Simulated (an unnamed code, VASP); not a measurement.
One calculation of MnO2, two programs

```
Mn O
1.0
     2.48421   -1.43431   -0.00169
     2.48421    1.43431   -0.00169
    -1.64106    0.00000    4.63454
Mn O
1 2
Direct
  0.00000 0.00000 0.00000
  0.73477 0.73477 0.20579
  0.26523 0.26523 0.79421
```

Alike in both runs: functional PBE; dispersion D3(BJ); k mesh 8 × 8 × 4; occupations gaussian, width 0.1 eV; collinear spin.

The unnamed code relaxed the structure, and its values are those at the end. VASP's run is a single point on that final structure, the one shown.

|  | VASP | unnamed code |
| --- | --- | --- |
| version | VASP 6.6.1 | unnamed code |
| potentials or method | VASP PAW PBE potentials, release 64 (Mn_sv, O), cutoff 600 eV | scalar-relativistic, plane waves, PAW |
| valence electrons in the cell | 27 | 27 |

|  | VASP | unnamed code | unnamed code less VASP |
| --- | --- | --- | --- |
| gap on the k mesh at the Fermi level (eV) | 0.91 | 0.92 | +0.011 |
| least direct gap on the mesh (eV) | 0.98 | 1.00 | +0.014 |
| pressure (GPa) | -1.0 | 0.2 | +1.17 |
| rms of the force components (eV/Å) | 0.010 | 0.017 | +0.0067 |
| net moment per atom (μB) | 1.00 | 1.00 | 0.000 |
| size of the moment on the site where the two differ most (μB) | 2.73 | 2.51 | -0.227 |

Site moments also hang on the region over which each program counts them.
